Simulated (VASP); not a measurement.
Here is a VASP 6.6.1 calculation.

File INCAR:

```
PREC = Accurate ; ENCUT = 600
EDIFF = 1E-6 ; ISMEAR = 0
SIGMA = 0.15 ; LREAL = False
LASPH = True ; NELM = 120
ALGO = Normal ; ISIF = 2
LWAVE = False ; LCHARG = False
GGA = PE ; NBANDS = 21
GGA_COMPAT = False
```

The input KPOINTS:

```
regular mesh
0
Gamma
  5 5 2
```

File POSCAR:

```
BeCdO2
1.0
    3.3478780719      0.0000000000      0.0000000000
   -1.6739390359      2.8993474590      0.0000000000
    0.0000000000      0.0000000000      6.1228424155
Be Cd O
1 1 2
Direct
    0.0000000000      0.0000000000      0.2569571982
    0.0000000000      0.0000000000      0.7592616543
    0.3333333333      0.6666666667      0.2569845388
    0.6666666667      0.3333333333      0.2569845388
```

Potentials or basis: VASP PAW PBE potentials, release 64 (Be, Cd, O).

Launch:

```console
$ cat potpaw_PBE.64/Be/POTCAR potpaw_PBE.64/Cd/POTCAR potpaw_PBE.64/O/POTCAR > POTCAR
$ mpirun -np 1 vasp_std > vasp.out
```

(1) Predict the pressure.

(2) What does it give for the band gap on the k mesh?

(3) What does it give for the largest force?

## Answers

(1) 0.4 GPa.

(2) zero (bands 13 and 14 overlap by 0.36 eV).

(3) 0.014 eV/Å.

Caveat: the k points lie up to 0.51 Å⁻¹ apart; semilocal functionals underestimate gaps, and a narrow one can read as zero.

The PBE single point behind this (4 atoms in its input) took 18 s on one MPI rank of Intel Xeon 8481C. The host was shared, so the time is rough.
